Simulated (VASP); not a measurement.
# MnO2 (P4_2/mnm) in VASP: single point with PBE+U

Aim: the single point of MnO2 with PBE+U.

Program: VASP 6.6.1. These are calculated values, not measurements. Logs are shortened: lines on timing, memory, paths and dates and some standing lists are left out, and cuts for length are marked.

## 1. The cell of the first run

It takes space group P4_2/mnm (No. 136, tetragonal). Conventional cell: a = 4.398 Å, b = 4.398 Å, c = 2.873 Å, α = 90.00°, β = 90.00°, γ = 90.00°. Within 2.5 Å of Mn (site symmetry mmm) lie 6 O at 1.88 to 1.90 Å. O (site symmetry m2m) has 3 Mn at 1.88 to 1.90 Å and 1 O at 2.42 Å within 2.5 Å.

## 2. Single point, PBE+U

INCAR

```
SYSTEM = MnO2
PREC = Accurate
ENCUT = 520
EDIFF = 1E-6
ISMEAR = -1
SIGMA = 0.05
LREAL = .FALSE.
LASPH = .TRUE.
NELM = 150
ALGO = Normal
ISIF = 2
LWAVE = .FALSE.
LCHARG = .TRUE.
LMAXMIX = 4
LDAU = .TRUE.
LDAUTYPE = 2
LDAUL = 2 -1
LDAUU = 4 0
LDAUJ = 0 0
LDAUPRINT = 1
GGA = PE
LELF = .TRUE.
LVHAR = .TRUE.
NBANDS = 34
```

KPOINTS

```
regular mesh
0
G
  6 6 10
  0 0 0
```

POSCAR

```
MnO2
1.0
    4.3983000000      0.0000000000      0.0000000000
    0.0000000000      4.3983000000      0.0000000000
    0.0000000000      0.0000000000      2.8730000000
Mn O
2 4
Direct
    0.0000000000      0.0000000000      0.0000000000
    0.5000000000      0.5000000000      0.5000000000
    0.3051500000      0.3051500000      0.0000000000
    0.1948500000      0.8051500000      0.5000000000
    0.6948500000      0.6948500000      0.0000000000
    0.8051500000      0.1948500000      0.5000000000
```

Potentials or basis: VASP PAW PBE potentials, release 64 (Mn_pv, O).

Launch:

```console
cat potpaw_PBE.64/Mn_pv/POTCAR potpaw_PBE.64/O/POTCAR > POTCAR
mpirun -np 1 vasp_std > vasp.out
```

OUTCAR:

```text
SYSTEM = MnO2
   PREC = Accurate
   ENCUT = 520
   EDIFF = 1E-6
   ISMEAR = -1
   LREAL = .FALSE.
   LASPH = .TRUE.
   NELM = 150
   ISIF = 2
   GGA = PE

 ion  position               nearest neighbor table
   1  0.000  0.000  0.000-   4 1.88   6 1.88   4 1.88   6 1.88   5 1.90   3 1.90
   2  0.500  0.500  0.500-   3 1.88   5 1.88   3 1.88   5 1.88   4 1.90   6 1.90
   3  0.305  0.305  0.000-   2 1.88   2 1.88   1 1.90
   4  0.195  0.805  0.500-   1 1.88   1 1.88   2 1.90
   5  0.695  0.695  0.000-   2 1.88   2 1.88   1 1.90
   6  0.805  0.195  0.500-   1 1.88   1 1.88   2 1.90

  LATTYP: Found a simple tetragonal cell.
 ALAT       =     4.3983000000
 C/A-ratio  =     0.6532069209

  Lattice vectors:

 A1 = (   4.3983000000,   0.0000000000,   0.0000000000)
 A2 = (   0.0000000000,   4.3983000000,   0.0000000000)
 A3 = (   0.0000000000,   0.0000000000,   2.8730000000)

Analysis of symmetry for initial positions (statically):
=====================================================================
 Subroutine PRICEL returns:
 Original cell was already a primitive cell.

 Routine SETGRP: Setting up the symmetry group for a
 simple tetragonal supercell.

 Subroutine GETGRP returns: Found 16 space group operations
 (whereof  8 operations were pure point group operations)
 out of a pool of 16 trial point group operations.

The static configuration has the point symmetry D_2h.
 The point group associated with its full space group is D_4h.

Analysis of symmetry for dynamics (positions and initial velocities):
=====================================================================
 Subroutine PRICEL returns:
 Original cell was already a primitive cell.

 Routine SETGRP: Setting up the symmetry group for a
 simple tetragonal supercell.

 Subroutine GETGRP returns: Found 16 space group operations
 (whereof  8 operations were pure point group operations)
 out of a pool of 16 trial point group operations.

The dynamic configuration has the point symmetry D_2h.
 The point group associated with its full space group is D_4h.

[... 192 lines left out ...]

spin component  2

  0.5701  0.0000 -0.2404  0.0000 -0.0000
  0.0000  0.4121  0.0000 -0.0771  0.0000
 -0.2404  0.0000  0.7587  0.0000  0.0000
  0.0000 -0.0771  0.0000  0.4121  0.0000
 -0.0000  0.0000  0.0000  0.0000  0.3604

 occupancies and eigenvectors

  o =  0.3349  v =  0.0000  0.7071 -0.0000  0.7071  0.0000  0.0000  0.0000  0.0000  0.0000  0.0000      0.0000  0.0000  0.0000  0.0000  0.0000  0.0000  0.0000  0.0000  0.0000  0.0000
  o =  0.3349  v =  0.0000  0.0000  0.0000  0.0000  0.0000  0.0000  0.7071 -0.0000  0.7071  0.0000      0.0000  0.0000  0.0000  0.0000  0.0000  0.0000  0.0000  0.0000  0.0000  0.0000
  o =  0.3604  v =  0.0000  0.0000  0.0000  0.0000 -1.0000  0.0000  0.0000  0.0000  0.0000  0.0000      0.0000  0.0000  0.0000  0.0000  0.0000  0.0000  0.0000  0.0000  0.0000  0.0000
  o =  0.3604  v =  0.0000  0.0000  0.0000  0.0000  0.0000  0.0000  0.0000  0.0000  0.0000 -1.0000      0.0000  0.0000  0.0000  0.0000  0.0000  0.0000  0.0000  0.0000  0.0000  0.0000
  o =  0.4062  v =  0.0000  0.0000  0.0000  0.0000  0.0000 -0.8262  0.0000 -0.5634  0.0000 -0.0000      0.0000  0.0000  0.0000  0.0000  0.0000  0.0000  0.0000  0.0000  0.0000  0.0000
  o =  0.4062  v = -0.8262  0.0000 -0.5634  0.0000 -0.0000  0.0000  0.0000  0.0000  0.0000  0.0000      0.0000  0.0000  0.0000  0.0000  0.0000  0.0000  0.0000  0.0000  0.0000  0.0000
  o =  0.4892  v =  0.0000 -0.7071 -0.0000  0.7071  0.0000  0.0000  0.0000  0.0000  0.0000  0.0000      0.0000  0.0000  0.0000  0.0000  0.0000  0.0000  0.0000  0.0000  0.0000  0.0000
  o =  0.4892  v =  0.0000  0.0000  0.0000  0.0000  0.0000  0.0000 -0.7071 -0.0000  0.7071  0.0000      0.0000  0.0000  0.0000  0.0000  0.0000  0.0000  0.0000  0.0000  0.0000  0.0000
  o =  0.9226  v = -0.5634  0.0000  0.8262  0.0000  0.0000  0.0000  0.0000  0.0000  0.0000  0.0000      0.0000  0.0000  0.0000  0.0000  0.0000  0.0000  0.0000  0.0000  0.0000  0.0000
  o =  0.9226  v =  0.0000  0.0000  0.0000  0.0000  0.0000 -0.5634  0.0000  0.8262  0.0000  0.0000      0.0000  0.0000  0.0000  0.0000  0.0000  0.0000  0.0000  0.0000  0.0000  0.0000

 number of electron      49.9999971 magnetization

 Free energy of the ion-electron system (eV)
  ---------------------------------------------------
  ext. energy  EPLUGINS =         0.00000000
  ---------------------------------------------------
  free energy    TOTEN  =       -37.40888644 eV

  energy without entropy =      -37.36511097  energy(sigma->0) =      -37.38699870

 E-fermi :   5.0773     XC(G=0): -12.0393

 val. band max:        5.0755011196   @ k =   0.5000   0.0000   0.3000
 cond. band min:       5.0781613700   @ k =   0.0000   0.0000   0.0000
 fundamental gap:      0.0026602504
 Fermi energy:         5.0773373676

 k-point     1 :       0.0000    0.0000    0.0000
  band No.  band energies     occupation
      1     -44.2507      2.00000
      2     -44.2507      2.00000
      3     -43.1079      2.00000
      4     -43.1079      2.00000
      5     -43.0381      2.00000
      6     -43.0289      2.00000
[... 877 lines left out ...]
     33      16.4077      0.00000
     34      16.4077      0.00000

 [... further k-points ...]

------------------------ aborting loop because EDIFF is reached ----------------------------------------

  FORCE on cell =-STRESS in cart. coord.  units (eV):
  Direction    XX          YY          ZZ          XY          YZ          ZX
  --------------------------------------------------------------------------------------
  -------------------------------------------------------------------------------------
  Total       -1.5346975     -1.5346975      2.7451428      0.0000000      0.0000000      0.0000000
  in kB      -44.2413168    -44.2413168     79.1352913      0.0000000      0.0000000      0.0000000
  external PRESSURE =      -3.1157808 kB  Pullay stress =       0.0000000 kB

 VOLUME and BASIS-vectors are now :
 -----------------------------------------------------------------------------
  energy-cutoff  :      520.00
  volume of cell :       55.58
      direct lattice vectors                 reciprocal lattice vectors
     4.398300000  0.000000000  0.000000000     0.227360571  0.000000000  0.000000000
     0.000000000  4.398300000  0.000000000     0.000000000  0.227360571  0.000000000
     0.000000000  0.000000000  2.873000000     0.000000000  0.000000000  0.348068221

 POSITION                                       TOTAL-FORCE (eV/Angst)
 -----------------------------------------------------------------------------------
      0.00000      0.00000      0.00000         0.000000      0.000000      0.000000
      2.19915      2.19915      1.43650         0.000000      0.000000      0.000000
      1.34214      1.34214      0.00000        -0.549614     -0.549614     -0.000000
      0.85701      3.54129      1.43650         0.549614     -0.549614     -0.000000
      3.05616      3.05616      0.00000         0.549614      0.549614      0.000000
      3.54129      0.85701      1.43650        -0.549614      0.549614      0.000000
 -----------------------------------------------------------------------------------
    total drift:                                0.000000      0.000000      0.000000

  FREE ENERGIE OF THE ION-ELECTRON SYSTEM (eV)
  ---------------------------------------------------
  free  energy   TOTEN  =       -37.4088864406 eV

  energy  without entropy=      -37.3651109677  energy(sigma->0) =      -37.38699870
```

It took 3.2 min on 1 thread of Intel Xeon 6975P-C (Granite Rapids), shared host; peak memory 0.23 GiB.

Results:

| Quantity | Value |
| --- | --- |
| Free energy | -37.4089 eV |
| Pressure | -0.3 GPa |
| Largest force | 0.777 eV/Å |
| Band gap on the k mesh | zero (bands 25 and 26 overlap by 1.22 eV) |

Forces in eV/Å, atoms in the order of the input:
```
Mn   0.000  0.000  0.000
Mn   0.000  0.000  0.000
O   -0.550 -0.550  0.000
O    0.550 -0.550  0.000
O    0.550  0.550  0.000
O   -0.550  0.550  0.000
```

Levels at points of the mesh, in eV from the Fermi level:
```tsv
k point	band 22	band 23	band 24	band 25	band 26	band 27	band 28	band 29
(0.00, 0.00, 0.00)	-1.03	-1.03	-0.77	-0.46	-0.46	0.00	1.18	1.85
(0.50, 0.00, 0.00)	-1.54	-0.89	-0.89	0.13	0.13	1.08	1.08	3.32
(0.50, 0.50, 0.00)	-1.91	-1.56	-1.56	-0.44	-0.44	1.49	1.49	2.74
(0.00, 0.00, 0.50)	-2.56	-0.88	-0.88	0.65	0.65	1.14	1.14	2.46
(0.50, 0.00, 0.50)	-1.76	-0.91	-0.91	-0.56	-0.56	1.39	1.39	2.27
(0.50, 0.50, 0.50)	-1.55	-0.88	-0.88	0.38	0.38	0.53	0.53	3.02
```

Eigenvalues of the final occupation matrices:
| site | spin | trace | eigenvalues |
| --- | --- | --- | --- |
| site 1 d | 1 | 2.51 | 0.34 0.36 0.41 0.49 0.92 |
| site 1 d | 2 | 2.51 | 0.34 0.36 0.41 0.49 0.92 |
| site 2 d | 1 | 2.51 | 0.34 0.36 0.41 0.49 0.92 |
| site 2 d | 2 | 2.51 | 0.34 0.36 0.41 0.49 0.92 |

Caveat: the run has no spin polarisation; U without spin polarisation on a metal has little footing. Spin polarisation is off, so any magnetic state and its effect on volume and gap are missing.
